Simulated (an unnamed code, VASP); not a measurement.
## SrMg in VASP and in the unnamed code

File INCAR:

```
ALGO = Fast
EDIFF = 1E-6
ENCUT = 520
ISIF = 2
ISMEAR = 0
LASPH = T
LCHARG = T
LELF = T
LREAL = F
LVHAR = T
LWAVE = F
NBANDS = 13
NELM = 60
PREC = Accurate
SIGMA = 0.15
```

KPOINTS

```
k-points
0
Gamma
  14 14 14
```

File POSCAR:

```
SrMg
1.0
    3.9000000000      0.0000000000      0.0000000000
    0.0000000000      3.9000000000      0.0000000000
    0.0000000000      0.0000000000      3.9000000000
Sr Mg
1 1
Direct
    0.5000000000      0.5000000000      0.5000000000
    0.0000000000      0.0000000000      0.0000000000
```

Input for the unnamed code:

```yaml
crystal:
  lattice:
    - [3.9, 0.0, 0.0]
    - [0.0, 3.9, 0.0]
    - [0.0, 0.0, 3.9]
  atoms:
    - { symbol: Sr, position: [0.5, 0.5, 0.5] }
    - { symbol: Mg, position: [0.0, 0.0, 0.0] }
basis:
  ecutwfc: 420
kpoints:
  mp_grid: { grid: [14, 14, 14] }
hamiltonian:
  xc: lda
scf:
  occupations: { method: gaussian, width: 0.15 }
output:
  forces: true
  stress: true
  eigenvalues: true
```

Alike in both runs: task single point; functional LDA; k mesh 14 × 14 × 14; occupations gaussian, width 0.15 eV; no spin polarisation.

```csv
,VASP,unnamed code
version,VASP 6.6.1,unnamed code
potentials or method,"VASP PAW LDA potentials, release 64 (Sr_sv, Mg)","scalar-relativistic, plane waves, PAW"
plane-wave cutoff (eV),520,420
valence electrons in the cell,12,20
```

The unnamed code gave:

| Quantity | Value |
| --- | --- |
| gap on the k mesh at the Fermi level (eV) | none |
| pressure (GPa) | 3.5 |

Question: What did VASP give for the same quantities?

Answer: gap on the k mesh at the Fermi level (eV): none; pressure (GPa): 3.3.

LDA's correlation is that of Perdew and Zunger in VASP and of Perdew and Wang (1992) in the unnamed code. A gap of «none» marks a metal or a gap that the smearing closes. VASP's potentials hold 12 valence electrons a cell and the unnamed code's 20, so a difference there can come from the potentials and not from the codes.
